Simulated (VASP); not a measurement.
# BaTiO3 (Amm2) in VASP: single point with PBE

Aim: the single point of BaTiO3 with PBE.

Program: VASP 6.6.1. These are calculated values, not measurements. Logs are shortened: lines on timing, memory, paths and dates and some standing lists are left out, and cuts for length are marked.

## Step 1: The cell of the first run

Symmetry: Amm2, No. 38, orthorhombic system. The conventional cell has a = 3.984 Å, b = 5.674 Å, c = 5.862 Å, α = 90.00°, β = 90.00°, γ = 90.00°. Within 3.7 Å of Ba (site symmetry mm2) lie 12 O at 2.84 to 2.98 Å and 8 Ti at 3.47 to 3.58 Å. Ti (site symmetry mm2) has 6 O at 1.98 to 2.10 Å within 2.6 Å. Within 2.6 Å of O (site symmetry mm2) lie 2 Ti at 1.99 Å. O (site symmetry m) has 2 Ti at 1.98 to 2.10 Å within 2.6 Å.

## Step 2: Single point, PBE (zz strain of +3 %)

Contents of INCAR:

```
SYSTEM = BaTiO3
PREC = Accurate
ENCUT = 520
EDIFF = 1E-6
ISMEAR = -1
SIGMA = 0.05
LREAL = .FALSE.
LASPH = .TRUE.
NELM = 80
ALGO = Normal
ISIF = 2
LWAVE = .FALSE.
LCHARG = .TRUE.
GGA = PE
LELF = .TRUE.
LVHAR = .TRUE.
NBANDS = 28
```

Contents of KPOINTS:

```
regular mesh
0
G
  8 8 8
  0 0 0
```

Contents of POSCAR:

```
BaTiO3
1.0
    3.9841000000      0.0000000000      0.0000000000
    0.0000000000      2.8370500000      2.9311740000
    0.0000000000     -2.8370500000      2.9311740000
Ba Ti O
1 1 3
Direct
    0.0000000000      0.0000000000      0.0000000000
    0.5000000000      0.5079000000      0.5079000000
    0.0000000000      0.4921000000      0.4921000000
    0.5000000000      0.5025100000      0.9937100000
    0.5000000000      0.9937100000      0.5025100000
```

Potentials or basis: VASP PAW PBE potentials, release 64 (Ba_sv, Ti_sv, O).

The run is started by

```sh
$ cat potpaw_PBE.64/Ba_sv/POTCAR potpaw_PBE.64/Ti_sv/POTCAR potpaw_PBE.64/O/POTCAR > POTCAR
$ mpirun -np 1 vasp_std > vasp.out
```

OUTCAR:

```text
SYSTEM = BaTiO3
   PREC = Accurate
   ENCUT = 520
   EDIFF = 1E-6
   ISMEAR = -1
   LREAL = .FALSE.
   LASPH = .TRUE.
   NELM = 80
   ISIF = 2
   GGA = PE

 ion  position               nearest neighbor table
   1  0.000  0.000  0.000-   3 2.84   3 2.84   4 2.84   5 2.84   4 2.84   5 2.84   4 2.86   5 2.86
                             4 2.86   5 2.86   3 2.88   3 2.98   2 3.47   2 3.47   2 3.47   2 3.47
   2  0.500  0.508  0.508-   4 1.98   5 1.98   3 1.99   3 1.99   5 2.10   4 2.10   1 3.47   1 3.47
                             1 3.47   1 3.47   1 3.51   1 3.51   1 3.58   1 3.58
   3  0.000  0.492  0.492-   2 1.99   2 1.99   1 2.84   1 2.84   1 2.88   1 2.98
   4  0.500  0.503  0.994-   2 1.98   2 2.10   1 2.84   1 2.84   1 2.86   1 2.86
   5  0.500  0.994  0.503-   2 1.98   2 2.10   1 2.84   1 2.84   1 2.86   1 2.86

  LATTYP: Found a base centered orthorhombic cell.
 ALAT       =     5.6741000000
 B/A-ratio  =     1.0331767152
 C/A-ratio  =     0.7021554079

  Lattice vectors:

 A1 = (   0.0000000000,   2.8370500000,  -2.9311740000)
 A2 = (   0.0000000000,   2.8370500000,   2.9311740000)
 A3 = (   3.9841000000,   0.0000000000,   0.0000000000)

Analysis of symmetry for initial positions (statically):
=====================================================================
 Subroutine PRICEL returns:
 Original cell was already a primitive cell.

 Routine SETGRP: Setting up the symmetry group for a
 base centered orthorhombic supercell.

 Subroutine GETGRP returns: Found  4 space group operations
 (whereof  4 operations were pure point group operations)
 out of a pool of  8 trial point group operations.

The static configuration has the point symmetry C_2v.

Analysis of symmetry for dynamics (positions and initial velocities):
=====================================================================
 Subroutine PRICEL returns:
 Original cell was already a primitive cell.

 Routine SETGRP: Setting up the symmetry group for a
 base centered orthorhombic supercell.

 Subroutine GETGRP returns: Found  4 space group operations
 (whereof  4 operations were pure point group operations)
 out of a pool of  8 trial point group operations.

The dynamic configuration has the point symmetry C_2v.

 Subroutine INISYM returns: Found  4 space group operations
 (whereof  4 operations are pure point group operations),
 and found     1 'primitive' translations

----------------------------------------------------------------------------------------

                                     Primitive cell

  volume of cell :      66.2627

  direct lattice vectors                    reciprocal lattice vectors
     3.984100000  0.000000000  0.000000000     0.250997716  0.000000000  0.000000000
     0.000000000  2.837050000  2.931174000     0.000000000  0.176239404  0.170580116
     0.000000000 -2.837050000  2.931174000     0.000000000 -0.176239404  0.170580116

  length of vectors
     3.984100000  4.079293287  4.079293287     0.250997716  0.245271081  0.245271081

  position of ions in fractional coordinates (direct lattice)
     0.000000000  0.000000000  0.000000000
     0.500000000  0.507900000  0.507900000
     0.000000000  0.492100000  0.492100000
     0.500000000  0.502510000  0.993710000
     0.500000000  0.993710000  0.502510000

  ion indices of the primitive-cell ions
   primitive index   ion index
                 1           1
                 2           2
                 3           3
                 4           4
                 5           5

----------------------------------------------------------------------------------------

 KPOINTS: regular mesh

Automatic generation of k-mesh.
 Grid dimensions read from file:
 generate k-points for:    8    8    8

 Generating k-lattice:

  Cartesian coordinates                     Fractional coordinates (reciprocal lattice)
     0.031374714  0.000000000  0.000000000     0.125000000  0.000000000  0.000000000
     0.000000000  0.022029925  0.021322514     0.000000000  0.125000000 -0.000000000
     0.000000000 -0.022029925  0.021322514     0.000000000 -0.000000000  0.125000000

  Length of vectors
     0.031374714  0.030658885  0.030658885

  Shift w.r.t. Gamma in fractional coordinates (k-lattice)
     0.000000000  0.000000000  0.000000000

 Subroutine IBZKPT returns following result:
 ===========================================

 Found    105 irreducible k-points:

 Following reciprocal coordinates:
            Coordinates               Weight
  0.000000  0.000000  0.000000      1.000000
  0.125000  0.000000  0.000000      2.000000
  0.250000  0.000000  0.000000      2.000000
  0.375000  0.000000  0.000000      2.000000
  0.500000  0.000000  0.000000      1.000000
  0.000000  0.125000 -0.000000      4.000000
[... 16 lines left out ...]
  0.250000  0.500000 -0.000000      4.000000
  0.375000  0.500000 -0.000000      4.000000
 [... further k-points ...]
   k-points           NKPTS =    105   k-points in BZ     NKDIM =    105   number of bands    NBANDS=     28
   number of dos      NEDOS =    301   number of ions     NIONS =      5
   total plane-waves  NPLWV =  27000
   dimension x,y,z NGX =    30 NGY =   30 NGZ =   30
   dimension x,y,z NGXF=    60 NGYF=   60 NGZF=   60
   ions per type =               1   1   3
   NGX,Y,Z   is equivalent  to a cutoff of  12.52, 12.23, 12.23 a.u.
   NGXF,Y,Z  is equivalent  to a cutoff of  25.04, 24.45, 24.45 a.u.
 SYSTEM =  BaTiO3
   PREC   = accura    normal or accurate (medium, high low for compatibility)
   ISTART =      0    job   : 0-new  1-cont  2-samecut
   ICHARG =      2    charge: 1-file 2-atom 10-const
   ISPIN  =      1    spin polarized calculation?
   LNONCOLLINEAR =      F non collinear calculations
   LSORBIT =      F    spin-orbit coupling
   LASPH  =      T    aspherical Exc in radial PAW
   ENCUT  =  520.0 eV  38.22 Ry    6.18 a.u.   7.41  7.58  7.58*2*pi/ulx,y,z
   NELM   =     80;   NELMIN=  2; NELMDL= -5     # of ELM steps
   EDIFF  = 0.1E-05   stopping-criterion for ELM
   LREAL  =      F    real-space projection
   EDIFFG = 0.1E-04   stopping-criterion for IOM
   NSW    =      0    number of steps for IOM
   IBRION =     -1    ionic relax: 0-MD 1-quasi-New 2-CG
   NFREE  =      0    steps in history (QN), initial steepest desc. (CG)
   ISIF   =      2    stress and relaxation
   ISYM   =      2    0-nonsym 1-usesym 2-fastsym
   POTIM  = 0.5000    time-step for ionic-motion
   TEBEG  =    0.0;   TEEND  =   0.0 temperature during run
   PSTRESS=    0.0 pullay stress
   NELECT =      40.0000    total number of electrons
   NUPDOWN=      -1.0000    fix difference up-down
   EMIN   =  10.00;   EMAX   =-10.00  energy-range for DOS
   EFERMI =   0.00;   METHOD = LEGACY
   ISMEAR =    -1;   SIGMA  =   0.05  broadening in eV -4-tet -1-fermi 0-gaus
   EFERMI_NEDOS =   21; number of points for ismear=-14 and -15
   IALGO  =     38    algorithm
   IMIX   =      4    mixing-type and parameters
     AMIX     =   0.40;   BMIX     =  1.00
     AMIX_MAG =   1.60;   BMIX_MAG =  1.00
  volume/ion in A,a.u.               =      13.25        89.43
  Fermi-wavevector in a.u.,A,eV,Ry     =   1.383583  2.614593 26.045659  1.914302
  Thomas-Fermi vector in A             =   2.508167
   LORBIT       =      0    0 simple, 1 ext, 2 COOP (PROOUT), +10 PAW based schemes
   GGA     = PE    functional components
   LHFCALC =     F    Hartree Fock is set to
   AEXX    =    0.0000 exact exchange contribution
   IVDW    =     0    specifies the selected vdW correction
   LEPSILON=     F    determine dielectric tensor
   LRPA    =     F    only Hartree local field effects (RPA)
 non-spin polarized calculation
  energy-cutoff  :      520.00
  volume of cell :       66.26
 maximum number of plane-waves:      1807
 NGX is ok and might be reduce to    30

 number of electron      39.9999988 magnetization

 Free energy of the ion-electron system (eV)
  ---------------------------------------------------
  ext. energy  EPLUGINS =         0.00000000
  ---------------------------------------------------
  free energy    TOTEN  =       -39.95677856 eV

  energy without entropy =      -39.95677855  energy(sigma->0) =      -39.95677856

 E-fermi :   4.4701     XC(G=0): -11.0847

 val. band max:        3.6222775493   @ k =   0.5000   0.5000   0.5000
 cond. band min:       5.2740392615   @ k =   0.0000   0.0000   0.0000
 fundamental gap:      1.6517617122
 Fermi energy:         4.4700730516

 k-point     1 :       0.0000    0.0000    0.0000
  band No.  band energies     occupation
      1     -53.1510      2.00000
      2     -29.3653      2.00000
      3     -29.3501      2.00000
      4     -29.3367      2.00000
      5     -21.3164      2.00000
      6     -13.2446      2.00000
[... 20 lines left out ...]
     27       8.7196      0.00000
     28      10.5930      0.00000

 k-point     2 :       0.1250    0.0000    0.0000
  band No.  band energies     occupation
      1     -53.1508      2.00000
      2     -29.3650      2.00000
      3     -29.3580      2.00000
      4     -29.3364      2.00000
      5     -21.3004      2.00000
      6     -13.2269      2.00000
[... 20 lines left out ...]
     27       9.0144      0.00000
     28      10.9778      0.00000

 k-point     3 :       0.2500    0.0000    0.0000
  band No.  band energies     occupation
      1     -53.1505      2.00000
      2     -29.3770      2.00000
      3     -29.3643      2.00000
      4     -29.3357      2.00000
      5     -21.2614      2.00000
      6     -13.2382      2.00000
[... 20 lines left out ...]
     27       9.7205      0.00000
     28      11.7205      0.00000

 k-point     4 :       0.3750    0.0000    0.0000
  band No.  band energies     occupation
      1     -53.1501      2.00000
      2     -29.3959      2.00000
      3     -29.3635      2.00000
      4     -29.3350      2.00000
      5     -21.2216      2.00000
      6     -13.3106      2.00000
[... 578 lines left out ...]
     27      11.2347      0.00000
     28      11.9067      0.00000

 k-point    23 :       0.2500    0.5000   -0.0000
  band No.  band energies     occupation
      1     -53.1497      2.00000
      2     -29.3936      2.00000
      3     -29.3750      2.00000
      4     -29.3444      2.00000
      5     -21.1838      2.00000
      6     -13.1639      2.00000
[... 20 lines left out ...]
     27      11.9860      0.00000
     28      12.0587      0.00000

 k-point    24 :       0.3750    0.5000   -0.0000
  band No.  band energies     occupation
      1     -53.1494      2.00000
      2     -29.3936      2.00000
      3     -29.3925      2.00000
      4     -29.3437      2.00000
      5     -21.1565      2.00000
      6     -12.9299      2.00000
[... 20 lines left out ...]
     27      11.5110      0.00000
     28      12.9848      0.00000

 [... further k-points ...]

------------------------ aborting loop because EDIFF is reached ----------------------------------------

  FORCE on cell =-STRESS in cart. coord.  units (eV):
  Direction    XX          YY          ZZ          XY          YZ          ZX
  --------------------------------------------------------------------------------------
  -------------------------------------------------------------------------------------
  Total        0.4954535      0.6262118     -2.4823931      0.0000000      0.0000000      0.0000000
  in kB       11.9796660     15.1412948    -60.0222572      0.0000000      0.0000000      0.0000000
  external PRESSURE =     -10.9670988 kB  Pullay stress =       0.0000000 kB

 VOLUME and BASIS-vectors are now :
 -----------------------------------------------------------------------------
  energy-cutoff  :      520.00
  volume of cell :       66.26
      direct lattice vectors                 reciprocal lattice vectors
     3.984100000  0.000000000  0.000000000     0.250997716  0.000000000  0.000000000
     0.000000000  2.837050000  2.931174000     0.000000000  0.176239404  0.170580116
     0.000000000 -2.837050000  2.931174000     0.000000000 -0.176239404  0.170580116

 POSITION                                       TOTAL-FORCE (eV/Angst)
 -----------------------------------------------------------------------------------
      0.00000      0.00000      0.00000         0.000000      0.000000      0.096315
      1.99205      0.00000      2.97749         0.000000      0.000000      0.351178
      0.00000      0.00000      2.88486         0.000000      0.000000      0.079761
      1.99205     -1.39356      4.38568         0.000000      0.066906     -0.263627
      1.99205      1.39356      4.38568         0.000000     -0.066906     -0.263627
 -----------------------------------------------------------------------------------
    total drift:                                0.000000      0.000000     -0.000367

  FREE ENERGIE OF THE ION-ELECTRON SYSTEM (eV)
  ---------------------------------------------------
  free  energy   TOTEN  =       -39.9567785571 eV

  energy  without entropy=      -39.9567785544  energy(sigma->0) =      -39.95677856
```

Run time: 1.8 min. Hardware: 1 thread of Intel Xeon Platinum 8488C (Sapphire Rapids), shared host; peak memory 0.31 GiB.

Results:

```
Free energy            : -39.9568 eV
Pressure               : -1.1 GPa
Largest force          : 0.351 eV/Å
Band gap on the k mesh : 1.65 eV (least direct gap 1.81 eV)
```

Forces in eV/Å, atoms in the order of the input:
```
Ba   0.000  0.000  0.096
Ti   0.000  0.000  0.351
O    0.000  0.000  0.080
O    0.000  0.067 -0.264
O    0.000 -0.067 -0.264
```

Stress tensor (GPa, compression positive):
```
 1.20  0.00  0.00
 0.00  1.51  0.00
 0.00  0.00 -6.00
```

Caveat: the cell differs from its parent crystal (zz strain of +3 %); the stress differs along the axes, from -6 to 2 GPa; spin-orbit coupling is left out, which moves the levels of the heavy elements.
